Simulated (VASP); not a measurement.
# Ti3Al: single point with PBEsol

The system is Ti3Al.

```
CELL_PARAMETERS angstrom
0.00000 3.31890 3.31890
3.31890 0.00000 3.31890
3.31890 3.31890 0.00000
ATOMIC_POSITIONS crystal
Ti 0.75000 0.75000 0.75000
Ti 0.25000 0.25000 0.25000
Ti 0.00000 0.00000 0.00000
Al 0.50000 0.50000 0.50000
```

```yaml
Program: VASP 6.6.1
Task: single point
Functional: PBEsol
Potentials_or_basis: VASP PAW PBE potentials, release 64 (Ti_sv, Al)
Cutoff: 520 eV
k_mesh: 12 × 12 × 12
Occupations: gaussian, width 0.15 eV
Spin: no spin polarisation
Dipole_correction: no
Further_INCAR_settings: ALGO = Fast; EDIFF = 1e-07; NBANDS = 28
```

```yaml
Pressure: -11.7 GPa
Band_gap_on_the_k_mesh: zero (an odd number of electrons rules out a gap without spin polarisation)
```

Levels at points of the mesh, in eV from the Fermi level:
| k point | band 15 | band 16 | band 17 | band 18 | band 19 | band 20 | band 21 | band 22 | band 23 | band 24 |
| --- | --- | --- | --- | --- | --- | --- | --- | --- | --- | --- |
| (0.00, 0.00, 0.00) | -1.55 | -1.55 | -1.42 | -1.42 | 0.01 | 0.01 | 0.01 | 2.05 | 2.05 | 2.05 |
| (0.50, 0.00, 0.00) | -1.69 | -1.69 | -0.34 | -0.25 | -0.25 | -0.05 | -0.05 | 0.67 | 0.94 | 0.94 |
| (0.50, 0.50, 0.00) | -1.94 | -1.78 | -0.64 | -0.64 | -0.05 | -0.05 | -0.04 | 1.06 | 1.06 | 1.11 |

Run time: 6.8 min on 1 thread of AMD EPYC 9R45 96-Core Processor (Zen 5), on a shared host, peak memory 0.25 GiB.

Caveat: the cell stands under tension; the PAW data sets were made with another functional, which shifts forces and pressure a little.
